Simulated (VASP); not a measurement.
# Ni in VASP: single point with PBE

Aim: the single point of Ni with PBE.

All numbers are computed with VASP 6.6.1; they aren't measurements. Logs are shortened: lines on timing, memory, paths and dates and some standing lists are left out, and cuts for length are marked.

## Step 1: The cell of the first run

The cell holds a wire or tube with vacuum around it, 9 atoms: a = 12.600 Å, b = 11.800 Å, c = 6.094 Å, α = 90.00°, β = 90.00°, γ = 90.00°.

## Step 2: Single point, PBE, collinear spin, ferromagnetic start

The input, INCAR:

```
SYSTEM = Ni
PREC = Accurate
ENCUT = 520
EDIFF = 1E-7
ISMEAR = 0
SIGMA = 0.05
LREAL = .False.
LASPH = .True.
NELM = 150
ALGO = Normal
ISIF = 2
LWAVE = .False.
LCHARG = .True.
ISPIN = 2
MAGMOM = 0.75 0.75 0.75 0.75 0.75 0.75 0.75 0.75 0.75
LORBIT = 11
LMAXMIX = 4
GGA = PE
LELF = .True.
LVHAR = .True.
NBANDS = 59
```

The input, KPOINTS:

```
regular mesh
0
Gamma
  1 1 9
  0 0 0
```

The input, POSCAR:

```
Ni
1.0
   12.6000000000      0.0000000000      0.0000000000
    0.0000000000     11.8000000000      0.0000000000
    0.0000000000      0.0000000000      6.0941787441
Ni
9
Direct
    0.4714997678      0.5000000000      0.6666666667
    0.3574988388      0.5000000000      0.0000000000
    0.5855006967      0.5000000000      0.3333333333
    0.5285002322      0.3945788960      0.0000000000
    0.4144993033      0.6054211040      0.3333333333
    0.6425011612      0.6054211040      0.6666666667
    0.5285002322      0.6054211040      0.0000000000
    0.4144993033      0.3945788960      0.3333333333
    0.6425011612      0.3945788960      0.6666666667
```

Potentials or basis: VASP PAW PBE potentials, release 64 (Ni).

Command:

```console
> cat potpaw_PBE.64/Ni/POTCAR > POTCAR
> mpirun -np 1 vasp_std > vasp.out
```

OUTCAR:

```text
SYSTEM = Ni
   PREC = Accurate
   ENCUT = 520
   EDIFF = 1E-7
   ISMEAR = 0
   LREAL = .False.
   LASPH = .True.
   NELM = 150
   ISIF = 2
   ISPIN = 2
   LORBIT = 11
   GGA = PE

 ion  position               nearest neighbor table
   1  0.471  0.500  0.667-   6 2.49   9 2.49   7 2.49   4 2.49   3 2.49   2 2.49   8 2.49   5 2.49

   2  0.357  0.500  0.000-   4 2.49   7 2.49   1 2.49   5 2.49   8 2.49
   3  0.586  0.500  0.333-   5 2.49   8 2.49   1 2.49   7 2.49   4 2.49   6 2.49   9 2.49
   4  0.529  0.395  0.000-   8 2.49   2 2.49   1 2.49   9 2.49   3 2.49   7 2.49
   5  0.414  0.605  0.333-   7 2.49   3 2.49   2 2.49   8 2.49   1 2.49
   6  0.643  0.605  0.667-   1 2.49   7 2.49   9 2.49   3 2.49
   7  0.529  0.605  0.000-   5 2.49   2 2.49   1 2.49   6 2.49   3 2.49   4 2.49
   8  0.414  0.395  0.333-   4 2.49   3 2.49   2 2.49   5 2.49   1 2.49
   9  0.643  0.395  0.667-   1 2.49   4 2.49   6 2.49   3 2.49

  LATTYP: Found a simple orthorhombic cell.
 ALAT       =     6.0941787441
 B/A-ratio  =     1.9362740240
 C/A-ratio  =     2.0675468392

  Lattice vectors:

 A1 = (   0.0000000000,   0.0000000000,  -6.0941787441)
 A2 = (   0.0000000000,  11.8000000000,   0.0000000000)
 A3 = (  12.6000000000,   0.0000000000,   0.0000000000)

Analysis of symmetry for initial positions (statically):
=====================================================================
 Subroutine PRICEL returns:
 Original cell was already a primitive cell.

 Routine SETGRP: Setting up the symmetry group for a
 simple orthorhombic supercell.

 Subroutine GETGRP returns: Found  2 space group operations
 (whereof  2 operations were pure point group operations)
 out of a pool of  8 trial point group operations.

The static configuration has the point symmetry C_1h.

Analysis of symmetry for dynamics (positions and initial velocities):
=====================================================================
 Subroutine PRICEL returns:
 Original cell was already a primitive cell.

 Routine SETGRP: Setting up the symmetry group for a
 simple orthorhombic supercell.

 Subroutine GETGRP returns: Found  2 space group operations
 (whereof  2 operations were pure point group operations)
 out of a pool of  8 trial point group operations.

The dynamic configuration has the point symmetry C_1h.

Analysis of structural, dynamic, and magnetic symmetry:
=====================================================================
 Subroutine PRICEL returns:
 Original cell was already a primitive cell.

 Routine SETGRP: Setting up the symmetry group for a
 simple orthorhombic supercell.
[... 145 lines left out ...]

  energy without entropy =      -34.74175480  energy(sigma->0) =      -34.75499621

 E-fermi :  -2.6454     XC(G=0):  -2.8739

 val. band max:       -2.6483913212   @ k =   0.0000   0.0000   0.4444
 cond. band min:      -2.6307731944   @ k =   0.0000   0.0000   0.2222
 fundamental gap:      0.0176181269
 Fermi energy:        -2.6454341257

 spin component 1

 k-point     1 :       0.0000    0.0000    0.0000
  band No.  band energies     occupation
      1      -8.3970      1.00000
      2      -6.3973      1.00000
      3      -6.1204      1.00000
      4      -5.8956      1.00000
      5      -5.8934      1.00000
      6      -5.7951      1.00000
[... 289 lines left out ...]
     56      -0.1154      0.00000
     57       0.3514      0.00000
 Fermi energy:        -2.6454341257

 spin component 2

 k-point     1 :       0.0000    0.0000    0.0000
  band No.  band energies     occupation
      1      -8.3721      1.00000
      2      -6.1277      1.00000
      3      -5.6647      1.00000
      4      -5.4807      1.00000
      5      -5.3907      1.00000
      6      -5.1123      1.00000
[... 289 lines left out ...]
     56       0.1557      0.00000
     57       0.5758      0.00000
 [bands above 57 left out]

------------------------ aborting loop because EDIFF is reached ----------------------------------------

  FORCE on cell =-STRESS in cart. coord.  units (eV):
  Direction    XX          YY          ZZ          XY          YZ          ZX
  --------------------------------------------------------------------------------------
  -------------------------------------------------------------------------------------
  Total       -8.3570082     -9.1874017    -13.2082849      0.0000000      0.0000000      0.2326297
  in kB      -14.7772516    -16.2455921    -23.3555054      0.0000000      0.0000000      0.4113466
  external PRESSURE =     -18.1261164 kB  Pullay stress =       0.0000000 kB

 VOLUME and BASIS-vectors are now :
 -----------------------------------------------------------------------------
  energy-cutoff  :      520.00
  volume of cell :      906.08
      direct lattice vectors                 reciprocal lattice vectors
    12.600000000  0.000000000  0.000000000     0.079365079  0.000000000  0.000000000
     0.000000000 11.800000000  0.000000000     0.000000000  0.084745763  0.000000000
     0.000000000  0.000000000  6.094178744     0.000000000  0.000000000  0.164091019

 POSITION                                       TOTAL-FORCE (eV/Angst)
 -----------------------------------------------------------------------------------
      5.94090      5.90000      4.06279         0.507140      0.000000     -0.019685
      4.50449      5.90000      0.00000         1.345232      0.000000      0.278222
      7.37731      5.90000      2.03139        -0.947745      0.000000      0.143400
      6.65910      4.65603      0.00000        -0.234188      1.223981      0.009883
      5.22269      7.14397      2.03139         0.661928     -1.292699     -0.230041
      8.09551      7.14397      4.06279        -0.880053     -1.184314      0.019189
      6.65910      7.14397      0.00000        -0.234188     -1.223981      0.009883
      5.22269      4.65603      2.03139         0.661928      1.292699     -0.230041
      8.09551      4.65603      4.06279        -0.880053      1.184314      0.019189
 -----------------------------------------------------------------------------------
    total drift:                               -0.000140     -0.000000     -0.000033

  FREE ENERGIE OF THE ION-ELECTRON SYSTEM (eV)
  ---------------------------------------------------
  free  energy   TOTEN  =       -34.7682376158 eV

  energy  without entropy=      -34.7417547998  energy(sigma->0) =      -34.75499621

 total charge

# of ion       s       p       d       tot
------------------------------------------
    1        0.472   0.362   8.282   9.116
    2        0.443   0.201   8.341   8.986
    3        0.463   0.307   8.292   9.062
    4        0.462   0.255   8.300   9.016
    5        0.444   0.200   8.334   8.978
    6        0.445   0.153   8.349   8.947
    7        0.462   0.255   8.300   9.016
    8        0.444   0.200   8.334   8.978
    9        0.445   0.153   8.349   8.947
--------------------------------------------------
tot          4.081   2.084  74.880  81.045

 magnetization (x)

# of ion       s       p       d       tot
------------------------------------------
    1       -0.005  -0.016   0.655   0.634
    2        0.004  -0.007   0.832   0.828
    3       -0.002  -0.017   0.808   0.790
    4        0.011  -0.009   0.864   0.866
    5        0.010  -0.003   0.869   0.876
    6        0.011   0.004   0.897   0.911
    7        0.011  -0.009   0.864   0.866
    8        0.010  -0.003   0.869   0.876
    9        0.011   0.004   0.897   0.911
--------------------------------------------------
tot          0.059  -0.056   7.554   7.558
```

OSZICAR:

```text
N       E                     dE             d eps       ncg     rms          rms(c)
DAV:   1     0.475494926410E+03    0.47549E+03   -0.31181E+04  1180   0.119E+03
DAV:   2    -0.167006415993E+02   -0.49220E+03   -0.47026E+03  1210   0.291E+02
[... 34 lines left out ...]
DAV:  37    -0.347682361351E+02   -0.14169E-05   -0.15125E-07   933   0.226E-03    0.101E-03
DAV:  38    -0.347682370110E+02   -0.87591E-06   -0.12310E-07   899   0.146E-03    0.606E-04
DAV:  39    -0.347682372900E+02   -0.27903E-06   -0.40957E-08   777   0.140E-03    0.349E-04
DAV:  40    -0.347682374139E+02   -0.12392E-06   -0.19189E-08   768   0.886E-04    0.347E-04
DAV:  41    -0.347682375381E+02   -0.12417E-06   -0.12072E-08   768   0.773E-04    0.248E-04
DAV:  42    -0.347682376158E+02   -0.77705E-07   -0.58715E-09   760   0.527E-04
   1 F= -.34768238E+02 E0= -.34754996E+02  d E =-.264828E-01  mag=     7.8481
```

It took 22 min on 1 thread of Intel Xeon 6975P-C (Granite Rapids), shared host; peak memory 1.3 GiB.

What came out:

| Quantity | Value |
| --- | --- |
| Free energy | -34.7682 eV |
| Largest force | 1.476 eV/Å |
| Net moment | 7.85 μB per cell |
| Site moments | Ni +0.63, +0.83, +0.79, +0.87, +0.88, +0.91 (each value once) μB |
| Valence electrons inside the program's atomic spheres | Ni 9.12, 8.99, 9.06, 9.02, 8.98, 8.95 (each value once) |

Forces in eV/Å, atoms in the order of the input:
```
Ni   0.507  0.000 -0.020
Ni   1.345  0.000  0.278
Ni  -0.948  0.000  0.143
Ni  -0.234  1.224  0.010
Ni   0.662 -1.293 -0.230
Ni  -0.880 -1.184  0.019
Ni  -0.234 -1.224  0.010
Ni   0.662  1.293 -0.230
Ni  -0.880  1.184  0.019
```

Levels at points of the mesh, in eV from the Fermi level:
Spin up:
```csv
k point,band 47,band 48,band 49,band 50,band 51,band 52
"(0.00, 0.00, 0.00)",-0.77,-0.71,0.15,0.44,1.01,1.06
```
Spin down:
| k point | band 38 | band 39 | band 40 | band 41 | band 42 | band 43 | band 44 | band 45 |
| --- | --- | --- | --- | --- | --- | --- | --- | --- |
| (0.00, 0.00, 0.00) | -0.26 | -0.22 | -0.12 | 0.00 | 0.02 | 0.05 | 0.11 | 0.18 |
